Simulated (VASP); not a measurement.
# Ta2S (P4/mmm) in VASP: a series of runs

Runs on Ta2S. Level: PBE+D4. Tasks: single point, relaxation of cell and atoms.

All numbers are computed with VASP 6.6.1; they aren't measurements. Logs are shortened: lines on timing, memory, paths and dates and some standing lists are left out, and cuts for length are marked.

**1. The cell of the first run**

The structure is tetragonal, space group P4/mmm (No. 123). Conventional cell: a = 2.779 Å, b = 2.779 Å, c = 7.516 Å, α = 90.00°, β = 90.00°, γ = 90.00°. Ta (site symmetry 4mm) has 1 S at 2.36 Å and 5 Ta at 2.78 to 2.79 Å within 3.1 Å. S (site symmetry 4/mmm) has 2 Ta at 2.36 Å and 4 S at 2.78 Å within 3.1 Å.

**2. Single point, PBE+D4**

Contents of INCAR:

```
SYSTEM = Ta2S
  PREC = Accurate
  ENCUT = 500
  EDIFF = 1E-6
  ISMEAR = -1
  SIGMA = 0.05
  LREAL = .False.
  LASPH = .True.
  NELM = 120
  ALGO = Normal
  ISIF = 2
  LWAVE = .False.
  LCHARG = .False.
  GGA = PE
  IVDW = 13
  NBANDS = 21
  GGA_COMPAT = .False.
```

Contents of KPOINTS:

```
regular mesh
0
Gamma
  9 9 4
  0 0 0
```

Contents of POSCAR:

```
Ta2S
1.0
    2.7790742839      0.0000000000      0.0000000000
    0.0000000000      2.7790742839      0.0000000000
    0.0000000000      0.0000000000      7.5161214234
Ta S
2 1
Direct
    0.5000000000      0.5000000000      0.1857738776
    0.5000000000      0.5000000000      0.8142261224
    0.5000000000      0.5000000000      0.5000000000
```

Potentials or basis: VASP PAW PBE potentials, release 64 (Ta_pv, S).

Run with:

```sh
$ cat potpaw_PBE.64/Ta_pv/POTCAR potpaw_PBE.64/S/POTCAR > POTCAR
$ mpirun -np 1 vasp_std > vasp.out
```

OUTCAR:

```text
SYSTEM = Ta2S
   PREC = Accurate
   ENCUT = 500
   EDIFF = 1E-6
   ISMEAR = -1
   LREAL = .False.
   LASPH = .True.
   NELM = 120
   ISIF = 2
   GGA = PE
   IVDW = 13

 ion  position               nearest neighbor table
   1  0.500  0.500  0.186-   3 2.36   2 2.79
   2  0.500  0.500  0.814-   3 2.36   1 2.79
   3  0.500  0.500  0.500-   1 2.36   2 2.36

  LATTYP: Found a simple tetragonal cell.
 ALAT       =     2.7790742839
 C/A-ratio  =     2.7045413888

  Lattice vectors:

 A1 = (   2.7790742839,   0.0000000000,   0.0000000000)
 A2 = (   0.0000000000,   2.7790742839,   0.0000000000)
 A3 = (   0.0000000000,   0.0000000000,   7.5161214234)

Analysis of symmetry for initial positions (statically):
=====================================================================
 Subroutine PRICEL returns:
 Original cell was already a primitive cell.

 Routine SETGRP: Setting up the symmetry group for a
 simple tetragonal supercell.

 Subroutine GETGRP returns: Found 16 space group operations
 (whereof 16 operations were pure point group operations)
 out of a pool of 16 trial point group operations.

The static configuration has the point symmetry D_4h.

Analysis of symmetry for dynamics (positions and initial velocities):
=====================================================================
 Subroutine PRICEL returns:
 Original cell was already a primitive cell.

 Routine SETGRP: Setting up the symmetry group for a
 simple tetragonal supercell.

 Subroutine GETGRP returns: Found 16 space group operations
 (whereof 16 operations were pure point group operations)
 out of a pool of 16 trial point group operations.

The dynamic configuration has the point symmetry D_4h.

 Subroutine INISYM returns: Found 16 space group operations
 (whereof 16 operations are pure point group operations),
 and found     1 'primitive' translations

----------------------------------------------------------------------------------------

                                     Primitive cell

  volume of cell :      58.0489

  direct lattice vectors                    reciprocal lattice vectors
     2.779074284  0.000000000  0.000000000     0.359832051  0.000000000  0.000000000
     0.000000000  2.779074284  0.000000000     0.000000000  0.359832051  0.000000000
     0.000000000  0.000000000  7.516121423     0.000000000  0.000000000  0.133047345

  length of vectors
     2.779074284  2.779074284  7.516121423     0.359832051  0.359832051  0.133047345

  position of ions in fractional coordinates (direct lattice)
     0.500000000  0.500000000  0.185773878
     0.500000000  0.500000000  0.814226122
     0.500000000  0.500000000  0.500000000

  ion indices of the primitive-cell ions
   primitive index   ion index
                 1           1
                 2           2
                 3           3

----------------------------------------------------------------------------------------

 KPOINTS: regular mesh

Automatic generation of k-mesh.
 Grid dimensions read from file:
 generate k-points for:    9    9    4

 Generating k-lattice:

  Cartesian coordinates                     Fractional coordinates (reciprocal lattice)
     0.039981339  0.000000000  0.000000000     0.111111111  0.000000000  0.000000000
     0.000000000  0.039981339  0.000000000     0.000000000  0.111111111  0.000000000
     0.000000000  0.000000000  0.033261836     0.000000000  0.000000000  0.250000000

  Length of vectors
     0.039981339  0.039981339  0.033261836

  Shift w.r.t. Gamma in fractional coordinates (k-lattice)
     0.000000000  0.000000000  0.000000000

 Subroutine IBZKPT returns following result:
 ===========================================

 Found     45 irreducible k-points:

 Following reciprocal coordinates:
            Coordinates               Weight
  0.000000  0.000000  0.000000      1.000000
  0.111111  0.000000  0.000000      4.000000
  0.222222  0.000000  0.000000      4.000000
  0.333333  0.000000  0.000000      4.000000
  0.444444  0.000000  0.000000      4.000000
  0.111111  0.111111  0.000000      4.000000
[... 16 lines left out ...]
  0.333333  0.111111  0.250000     16.000000
  0.444444  0.111111  0.250000     16.000000
 [... further k-points ...]
   k-points           NKPTS =     45   k-points in BZ     NKDIM =     45   number of bands    NBANDS=     21
   number of dos      NEDOS =    301   number of ions     NIONS =      3
   total plane-waves  NPLWV =  22400
   dimension x,y,z NGX =    20 NGY =   20 NGZ =   56
   dimension x,y,z NGXF=    40 NGYF=   40 NGZF=  112
   ions per type =               2   1
   NGX,Y,Z   is equivalent  to a cutoff of  11.96, 11.96, 12.39 a.u.
   NGXF,Y,Z  is equivalent  to a cutoff of  23.93, 23.93, 24.77 a.u.
 SYSTEM =  Ta2S
   PREC   = accura    normal or accurate (medium, high low for compatibility)
   ISTART =      0    job   : 0-new  1-cont  2-samecut
   ICHARG =      2    charge: 1-file 2-atom 10-const
   ISPIN  =      1    spin polarized calculation?
   LNONCOLLINEAR =      F non collinear calculations
   LSORBIT =      F    spin-orbit coupling
   LASPH  =      T    aspherical Exc in radial PAW
   ENCUT  =  500.0 eV  36.75 Ry    6.06 a.u.   5.07  5.07 13.70*2*pi/ulx,y,z
   NELM   =    120;   NELMIN=  2; NELMDL= -5     # of ELM steps
   EDIFF  = 0.1E-05   stopping-criterion for ELM
   LREAL  =      F    real-space projection
   EDIFFG = 0.1E-04   stopping-criterion for IOM
   NSW    =      0    number of steps for IOM
   IBRION =     -1    ionic relax: 0-MD 1-quasi-New 2-CG
   NFREE  =      0    steps in history (QN), initial steepest desc. (CG)
   ISIF   =      2    stress and relaxation
   ISYM   =      2    0-nonsym 1-usesym 2-fastsym
   POTIM  = 0.5000    time-step for ionic-motion
   TEBEG  =    0.0;   TEEND  =   0.0 temperature during run
   PSTRESS=    0.0 pullay stress
   NELECT =      28.0000    total number of electrons
   NUPDOWN=      -1.0000    fix difference up-down
   EMIN   =  10.00;   EMAX   =-10.00  energy-range for DOS
   EFERMI =   0.00;   METHOD = LEGACY
   ISMEAR =    -1;   SIGMA  =   0.05  broadening in eV -4-tet -1-fermi 0-gaus
   EFERMI_NEDOS =   21; number of points for ismear=-14 and -15
   IALGO  =     38    algorithm
   IMIX   =      4    mixing-type and parameters
     AMIX     =   0.40;   BMIX     =  1.00
     AMIX_MAG =   1.60;   BMIX_MAG =  1.00
  volume/ion in A,a.u.               =      19.35       130.58
  Fermi-wavevector in a.u.,A,eV,Ry     =   1.283895  2.426210 22.427655  1.648386
  Thomas-Fermi vector in A             =   2.416121
   LORBIT       =      0    0 simple, 1 ext, 2 COOP (PROOUT), +10 PAW based schemes
   GGA     = PE    functional components
   LHFCALC =     F    Hartree Fock is set to
   AEXX    =    0.0000 exact exchange contribution
   IVDW    =    13    specifies the selected vdW correction
   LEPSILON=     F    determine dielectric tensor
   LRPA    =     F    only Hartree local field effects (RPA)
 non-spin polarized calculation
  energy-cutoff  :      500.00
  volume of cell :       58.05
 maximum number of plane-waves:      1497
   NGX = 11   NGY = 11   NGZ = 27

 number of electron      27.9999996 magnetization

 Free energy of the ion-electron system (eV)
  ---------------------------------------------------
  ext. energy  EPLUGINS =         0.00000000
  ---------------------------------------------------
  free energy    TOTEN  =       -25.48840033 eV

  energy without entropy =      -25.46944074  energy(sigma->0) =      -25.47892054

 E-fermi :   5.4037     XC(G=0): -11.4748

 val. band max:        5.3758803061   @ k =   0.4444   0.3333   0.0000
 cond. band min:       5.4045428398   @ k =   0.3333   0.1111   0.5000
 fundamental gap:      0.0286625336
 Fermi energy:         5.4036557693

 k-point     1 :       0.0000    0.0000    0.0000
  band No.  band energies     occupation
      1     -29.4137      2.00000
      2     -28.9119      2.00000
      3     -28.3668      2.00000
      4     -28.3668      2.00000
      5     -28.3223      2.00000
      6     -28.3223      2.00000
[... 13 lines left out ...]
     20       9.6443      0.00000
     21      11.1055      0.00000

 k-point     2 :       0.1111    0.0000    0.0000
  band No.  band energies     occupation
      1     -29.3988      2.00000
      2     -28.8997      2.00000
      3     -28.4945      2.00000
      4     -28.4469      2.00000
      5     -28.3561      2.00000
      6     -28.3119      2.00000
[... 13 lines left out ...]
     20      10.5662      0.00000
     21      10.7423      0.00000

 k-point     3 :       0.2222    0.0000    0.0000
  band No.  band energies     occupation
      1     -29.3608      2.00000
      2     -28.8689      2.00000
      3     -28.8079      2.00000
      4     -28.7527      2.00000
      5     -28.3290      2.00000
      6     -28.2854      2.00000
[... 13 lines left out ...]
     20       9.5615      0.00000
     21       9.8065      0.00000

 k-point     4 :       0.3333    0.0000    0.0000
  band No.  band energies     occupation
      1     -29.3171      2.00000
      2     -29.1483      2.00000
      3     -29.0870      2.00000
      4     -28.8320      2.00000
      5     -28.2980      2.00000
      6     -28.2552      2.00000
[... 13 lines left out ...]
     20       9.5303      0.00000
     21       9.8098      0.00000

 k-point     5 :       0.4444    0.0000    0.0000
  band No.  band energies     occupation
      1     -29.3625      2.00000
      2     -29.2966      2.00000
      3     -29.2883      2.00000
      4     -28.8086      2.00000
      5     -28.2777      2.00000
      6     -28.2353      2.00000
[... 13 lines left out ...]
     20       9.6657      0.00000
     21       9.9254      0.00000
[... 382 lines left out ...]
     20       9.9166      0.00000
     21      10.2065      0.00000

 k-point    22 :       0.2222    0.1111    0.2500
  band No.  band energies     occupation
      1     -29.3424      2.00000
      2     -28.8613      2.00000
      3     -28.7951      2.00000
      4     -28.7405      2.00000
      5     -28.4540      2.00000
      6     -28.4077      2.00000
[... 13 lines left out ...]
     20       9.0637      0.00000
     21       9.6655      0.00000

 k-point    23 :       0.3333    0.1111    0.2500
  band No.  band energies     occupation
      1     -29.2994      2.00000
      2     -29.1337      2.00000
      3     -29.0732      2.00000
      4     -28.8244      2.00000
      5     -28.4212      2.00000
      6     -28.3757      2.00000
[... 13 lines left out ...]
     20       8.7052      0.00000
     21       9.8543      0.00000

 k-point    24 :       0.4444    0.1111    0.2500
  band No.  band energies     occupation
      1     -29.3468      2.00000
      2     -29.2819      2.00000
      3     -29.2709      2.00000
      4     -28.8010      2.00000
      5     -28.3996      2.00000
      6     -28.3547      2.00000
[... 13 lines left out ...]
     20       9.9905      0.00000
     21      10.3770      0.00000

 [... further k-points ...]

------------------------ aborting loop because EDIFF is reached ----------------------------------------

  DFT-D4 for vdW energy calculation

  Edisp (eV):   -0.95376

  FORCE on cell =-STRESS in cart. coord.  units (eV):
  Direction    XX          YY          ZZ          XY          YZ          ZX
  --------------------------------------------------------------------------------------
  -------------------------------------------------------------------------------------
  Total       0.01609     0.01609     0.04489     0.00000     0.00000     0.00000
  in kB       0.44408     0.44408     1.23889     0.00000     0.00000     0.00000
  external pressure =        0.71 kB  Pullay stress =        0.00 kB

 VOLUME and BASIS-vectors are now :
 -----------------------------------------------------------------------------
  energy-cutoff  :      500.00
  volume of cell :       58.05
      direct lattice vectors                 reciprocal lattice vectors
     2.779074284  0.000000000  0.000000000     0.359832051  0.000000000  0.000000000
     0.000000000  2.779074284  0.000000000     0.000000000  0.359832051  0.000000000
     0.000000000  0.000000000  7.516121423     0.000000000  0.000000000  0.133047345

 POSITION                                       TOTAL-FORCE (eV/Angst)
 -----------------------------------------------------------------------------------
      1.38954      1.38954      1.39630        -0.000000     -0.000000     -0.008868
      1.38954      1.38954      6.11982        -0.000000      0.000000      0.008868
      1.38954      1.38954      3.75806         0.000000      0.000000      0.000000
 -----------------------------------------------------------------------------------
    total drift:                               -0.000000     -0.000000     -0.000000

  FREE ENERGIE OF THE ION-ELECTRON SYSTEM (eV)
  ---------------------------------------------------
  free  energy   TOTEN  =       -26.4421618618 eV

  energy  without entropy=      -26.4232022708  energy(sigma->0) =      -26.43268207
```

It took 44 s on 1 thread of Intel Xeon (Emerald Rapids), shared host; peak memory 0.19 GiB.

Results:

- Free energy: -26.4422 eV
- Pressure: 0.1 GPa
- Largest force: 0.009 eV/Å
- Band gap on the k mesh: zero (bands 14 and 15 overlap by 1.78 eV)
- Dispersion energy per atom: -0.318 eV

Forces on the atoms (eV/Å):
```
Ta   0.000  0.000 -0.009
Ta   0.000  0.000  0.009
S    0.000  0.000  0.000
```

Caveat: spin-orbit coupling is left out, which moves the levels of the heavy elements.

**3. Relaxation of cell and atoms, PBE+D4**

This run uses another cell than the first one, of 19.76 Å³/atom.

Contents of INCAR:

```
SYSTEM = Ta2S
  PREC = Accurate
  ENCUT = 500
  EDIFF = 1E-7
  ISMEAR = -1
  SIGMA = 0.05
  LREAL = .FALSE.
  LASPH = .TRUE.
  NELM = 120
  ALGO = Normal
  ISIF = 3
  LWAVE = .FALSE.
  LCHARG = .FALSE.
  GGA = PE
  IVDW = 13
  IBRION = 2
  NSW = 60
  EDIFFG = -0.01
  GGA_COMPAT = .FALSE.
  NELMIN = 4
```

Contents of KPOINTS:

```
regular mesh
0
G
  9 9 4
  0 0 0
```

Contents of POSCAR:

```
Ta2S
1.0
    2.8048100000      0.0000000000      0.0000000000
    0.0000000000      2.8048100000      0.0000000000
    0.0000000000      0.0000000000      7.5337200000
Ta S
2 1
Direct
    0.5000000000      0.5000000000      0.1859300000
    0.5000000000      0.5000000000      0.8140700000
    0.5000000000      0.5000000000      0.5000000000
```

Potentials or basis: VASP PAW PBE potentials, release 64 (Ta_pv, S).

Run with:

```sh
$ cat potpaw_PBE.64/Ta_pv/POTCAR potpaw_PBE.64/S/POTCAR > POTCAR
$ mpirun -np 1 vasp_std > vasp.out
```

Run time: 4.3 min. Hardware: 1 thread of Intel Xeon (Emerald Rapids), shared host; peak memory 0.19 GiB.

Results (log left out):

```
Free energy                           : -26.4426 eV
Relaxed volume                        : 19.36 Å³/atom
Relaxed cell                          : a = 2.780 Å, b = 2.780 Å, c = 7.518 Å, α = 90.00°, β = 90.00°, γ = 90.00°
Space group after relaxing (to 0.1 Å) : P4/mmm (No. 123)
Energy gained by relaxing             : 3.0 meV/atom
Ionic steps                           : 7
Pressure after relaxing               : 0.0 GPa
Largest force after relaxing          : 0.006 eV/Å
Band gap on the k mesh                : zero (bands 14 and 15 overlap by 1.78 eV)
Dispersion energy per atom            : -0.318 eV
```

Forces in eV/Å, atoms in the order of the input:
```
Ta   0.000  0.000 -0.006
Ta   0.000  0.000  0.006
S    0.000  0.000  0.000
```

Step by step:
```csv
step,energy change (eV),largest force (eV/Å),pressure (GPa),volume (Å³)
1,0.0000,0.0176,-2.24,59.27
2,0.0024,0.1020,2.91,56.93
3,-0.0080,0.0375,0.08,58.16
4,-0.0088,0.0024,-0.02,58.03
5,-0.0090,0.0139,0.01,58.07
6,-0.0090,0.0144,0.01,58.07
7,-0.0090,0.0063,-0.01,58.08
```

Final structure:
```yaml
crystal:
  lattice:
    - [2.77955, 0.00000, 0.00000]
    - [0.00000, 2.77955, 0.00000]
    - [0.00000, 0.00000, 7.51802]
  atoms:
    - { symbol: Ta, position: [0.50000, 0.50000, 0.18577] }
    - { symbol: Ta, position: [0.50000, 0.50000, 0.81423] }
    - { symbol: S, position: [0.50000, 0.50000, 0.50000] }
```

Levels at points of the mesh, in eV from the Fermi level:
| k point | band 12 | band 13 | band 14 | band 15 | band 16 | band 17 |
| --- | --- | --- | --- | --- | --- | --- |
| (0.00, 0.00, 0.00) | -2.00 | -1.98 | 0.08 | 0.08 | 3.60 | 3.60 |
| (0.00, 0.00, 0.50) | -2.03 | -1.24 | 0.24 | 0.24 | 2.49 | 2.49 |

Caveat: spin-orbit coupling is left out, which moves the levels of the heavy elements.

The gap in the log of VASP goes by the Fermi energy; the results here count the filled bands.